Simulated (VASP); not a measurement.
Crystal: LaH.

```
CELL_PARAMETERS angstrom
0.00000 2.75973 2.75973
2.75973 0.00000 2.75973
2.75973 2.75973 0.00000
ATOMIC_POSITIONS crystal
La 0.00000 0.00000 0.00000
H 0.50000 0.50000 0.50000
```

The cell was generated, and may not be a known phase.

| Property | Result |
| --- | --- |
| Program | VASP 6.6.1 |
| Task | relaxation of cell and atoms |
| Functional | PBE |
| Potentials or basis | VASP PAW PBE potentials, release 64 (La, H) |
| Cutoff | 500 eV |
| k mesh | 6 × 6 × 6 |
| Occupations | gaussian, width 0.2 eV |
| Spin | no spin polarisation |

At the start: pressure -5.4 GPa; volume 21.02 Å³/atom.

Problem. Where does the relaxation end?

Solution. Over 3 steps the energy falls by 50.2 meV/atom and the volume is 18.35 Å³/atom (-12.7 %); space group Fm-3m (No. 225, to 0.1 Å) before and after.

The path:
```
step  energy change (eV)  largest force (eV/Å)  pressure (GPa)  volume (Å³)
   1              0.0000                0.0000           -5.38        42.04
   2             -0.0939                0.0000           -1.58        37.89
   3             -0.1004                0.0000           -0.13        36.70
```

Final structure:
```
La H
1.0
     0.00000    2.63751    2.63751
     2.63751    0.00000    2.63751
     2.63751    2.63751    0.00000
La H
1 1
Direct
  0.00000 0.00000 0.00000
  0.50000 0.50000 0.50000
```

The PBE cell relaxation behind this (2 atoms in its input) took 27 s of wall time on one MPI rank of Intel Xeon 8481C. Command: `mpirun -np 1 vasp_std > vasp.out`. The host was shared with other jobs.
